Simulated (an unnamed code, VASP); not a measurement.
One calculation of SbSeBr3, two programs

```
Sb Se Br
1.0
     5.13465    0.00000    0.00000
    -2.56733    4.44674    0.00000
     0.00000    0.00000    6.99027
Sb Se Br
1 1 3
Direct
  0.00000 0.00000 0.00000
  0.33333 0.66667 0.00000
  0.00000 0.00000 0.50000
  0.66667 0.33333 0.50000
  0.33333 0.66667 0.50000
```

Alike in both runs: functional PBE; k mesh 6 × 6 × 4; occupations gaussian, width 0.1 eV; no spin polarisation.

The unnamed code relaxed the structure, and its values are those at the end. VASP's run is a single point on that final structure, the one shown.

```csv
,VASP,unnamed code
version,VASP 6.6.1,unnamed code
potentials or method,"VASP PAW PBE potentials, release 64 (Sb, Se, Br)","scalar-relativistic, plane waves, PAW"
plane-wave cutoff (eV),520,420
valence electrons in the cell,32,52
```

|  | VASP | unnamed code | unnamed code less VASP |
| --- | --- | --- | --- |
| gap on the k mesh at the Fermi level (eV) | none | none | - |
| pressure (GPa) | -0.2 | -0.2 | +0.02 |

A gap of «none» marks a metal or a gap that the smearing closes. With one functional, cell and mesh, what is left measures potentials, basis and numerics. VASP's potentials hold 32 valence electrons a cell and the unnamed code's 52, so a difference there can come from the potentials and not from the codes.

Neither program's run includes spin-orbit coupling.

How long it took:

- unnamed code: 27 s of wall time on 1 thread of an Arm Neoverse V2, started by `dft run input.yaml --threads 1 --pin off --max-ram 2560MiB --backend cpu --events-out ev --progress --plain --runs-dir out`.

Each run was timed once on a host shared with other jobs, which can slow it. The unnamed code's time covers its whole relaxation, of 3 steps. The unnamed code was a development build.
